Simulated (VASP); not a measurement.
A run of VASP 6.6.1 is set up as follows.

The input INCAR:

```
SYSTEM = Sc3Cr
ALGO     = Fast           ! electronic algorithm
EDIFF    = 1E-7           ! SCF threshold, eV
ENCUT    = 520            ! plane-wave cutoff, eV
GGA      = PE             ! functional
ISIF     = 2              ! what is computed and relaxed
ISMEAR   = 0              ! smearing method
LASPH    = .True.         ! aspherical terms in the spheres
LCHARG   = .False.        ! write CHGCAR
LREAL    = .False.        ! projectors in reciprocal space
LWAVE    = .False.        ! write WAVECAR
NBANDS   = 30             ! bands
NELM     = 80             ! most SCF steps
PREC     = Accurate       ! precision mode
SIGMA    = 0.1            ! smearing width, eV
```

The input KPOINTS:

```
k-points
0
Gamma
  10 10 10
  0 0 0
```

The input POSCAR:

```
Sc3Cr
1.0
    0.0000000000      3.4972568349      3.4972568349
    3.4972568349      0.0000000000      3.4972568349
    3.4972568349      3.4972568349      0.0000000000
Sc Cr
3 1
Direct
    0.2500000000      0.2500000000      0.2500000000
    0.7500000000      0.7500000000      0.7500000000
    0.5000000000      0.5000000000      0.5000000000
    0.0000000000      0.0000000000      0.0000000000
```

Potentials or basis: VASP PAW PBE potentials, release 64 (Sc_sv, Cr_pv).

Run with:

```sh
$ cat potpaw_PBE.64/Sc_sv/POTCAR potpaw_PBE.64/Cr_pv/POTCAR > POTCAR
$ mpirun -np 1 vasp_std > vasp.out
```

(1) What does it give for the band gap on the k mesh?

(2) Estimate the pressure.

Results:

(1) zero (an odd number of electrons rules out a gap without spin polarisation).

(2) -4.6 GPa.

Caveat: the cell stands under tension; the run has no spin polarisation.

The PBE single point behind this (4 atoms in its input) took 8.8 min on one MPI rank of Intel Xeon 8259CL. The host was shared with other jobs, which can slow a run.
